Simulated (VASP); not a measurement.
AlAs: single point with PBE+D3(BJ)

The system is AlAs, a slab with vacuum.

```xyz
4
Lattice="4.0382 0.0000 0.0000 -2.0191 3.4972 0.0000 0.0000 0.0000 18.4173" Properties=species:S:1:pos:R:3 pbc="T T T"
Al    0.0000    2.3314    4.9586
Al   -2.0191    3.4972    9.4873
As    2.0191    1.1657    4.5000
As    0.0000    2.3314    9.0286
```

```
Program                : VASP 6.6.1
Task                   : single point
Functional             : PBE
Dispersion             : D3(BJ)
Potentials or basis    : VASP PAW PBE potentials, release 64 (Al, As)
Cutoff                 : 400 eV
k mesh                 : 9 × 9 × 1
Occupations            : gaussian, width 0.05 eV
Spin                   : no spin polarisation
Dipole correction      : yes
Further INCAR settings : ALGO = Normal; EDIFF = 1e-06; NBANDS = 16; NELMDL = -8
```

* Largest force: 0.171 eV/Å
* Band gap on the k mesh: 0.83 eV (least direct gap 1.13 eV)
* Dispersion energy per atom: -0.169 eV

Forces in eV/Å, atoms in the order of the input:
```
Al   0.000  0.000  0.171
Al   0.000  0.000 -0.053
As   0.000  0.000  0.025
As   0.000  0.000 -0.143
```

Levels at points of the mesh, in eV from the valence-band top:
```csv
k point,band 4,band 5,band 6,band 7,band 8,band 9,band 10,band 11,band 12,band 13
"(0.00, 0.00, 0.00)",-1.94,-1.54,-1.54,-0.51,-0.51,0.83,1.86,2.76,3.78,3.78
```

Wall time 27 s on 1 thread of Intel(R) Xeon(R) 6975P-C (Granite Rapids), with other jobs on the host, peak memory 0.29 GiB.
